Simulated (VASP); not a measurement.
A run of VASP 6.6.1:

Contents of INCAR:

```
ALGO = Normal
EDIFF = 1E-6
ENCUT = 520
GGA = PE
GGA_COMPAT = False
ISIF = 2
ISMEAR = -1
ISYM = -1
LASPH = True
LCHARG = False
LREAL = Auto
LWAVE = False
NBANDS = 166
NELECT = 286.0
NELM = 120
PREC = Accurate
SIGMA = 0.01
```

Contents of KPOINTS:

```
explicit points
4
Reciprocal
  0.25000000   0.25000000   0.25000000 2
  0.25000000   0.25000000   0.75000000 2
  0.25000000   0.75000000   0.25000000 2
  0.25000000   0.75000000   0.75000000 2
```

Contents of POSCAR:

```
Ga15CuHN16
1.0
    6.4372426918      0.0000000000      0.0000000000
   -3.2186213459      5.5748157015      0.0000000000
    0.0000000000      0.0000000000     10.4870679887
Ga N Cu H
15 16 1 1
Direct
    0.3404138320      0.1685994221      0.2417795574
    0.1699726354      0.3457457624      0.5084840428
    0.3421106479      0.1652163354      0.7479892643
    0.1679620751      0.3344067082      0.9994652714
    0.3323546834      0.6651135778      0.2498075314
    0.1652976567      0.8229896866      0.5079279882
    0.3408111563      0.6655284147      0.7549816132
    0.1677385919      0.8336215129      0.9992360190
    0.8331543377      0.1668624944      0.2510300450
    0.8418556518      0.1621027252      0.7509201754
    0.6701596403      0.3345776661      0.9993988250
    0.8319424454      0.6663537148      0.2491789922
    0.6582742143      0.8335235515      0.5045636249
    0.8398788672      0.6657814265      0.7507142250
    0.6682391638      0.8338862357      1.0007987615
    0.2700234511      0.1347131031      0.4277597433
    0.1666172232      0.3325026208      0.1892351470
    0.3377299871      0.1684744022      0.9382774110
    0.1762296128      0.3338382590      0.6929349103
    0.3313104086      0.6671268745      0.4393935718
    0.1655331366      0.8310909627      0.1888854217
    0.3358163445      0.6673494481      0.9414902755
    0.1736799849      0.8309952557      0.6922613195
    0.8309760607      0.1614547731      0.4470632867
    0.6714730239      0.3349981224      0.1889234939
    0.8347817448      0.1663598887      0.9391558150
    0.6790505889      0.3308099897      0.6854760006
    0.8296252951      0.6805087068      0.4415128423
    0.6666041795      0.8339362320      0.1908458141
    0.8347989812      0.6662853479      0.9387029871
    0.6715924852      0.8299042351      0.6915510917
    0.7271014182      0.3716485897      0.4999276290
    0.0913673859      0.0429939867      0.3960656519
```

Potentials or basis: VASP PAW PBE potentials, release 64 (Ga_d, N, Cu, H).

Launch:

```console
$ cat potpaw_PBE.64/Ga_d/POTCAR potpaw_PBE.64/N/POTCAR potpaw_PBE.64/Cu/POTCAR potpaw_PBE.64/H/POTCAR > POTCAR
$ mpirun -np 1 vasp_std > vasp.out
```

Hardware: 1 thread of Intel Xeon 8259CL, on a shared host.

Estimate the wall time of this run.

Run time: 22 min on 1 thread of Intel Xeon 8259CL, on a shared host, peak memory 0.54 GiB. Counts: scf iterations 22, k points 4.
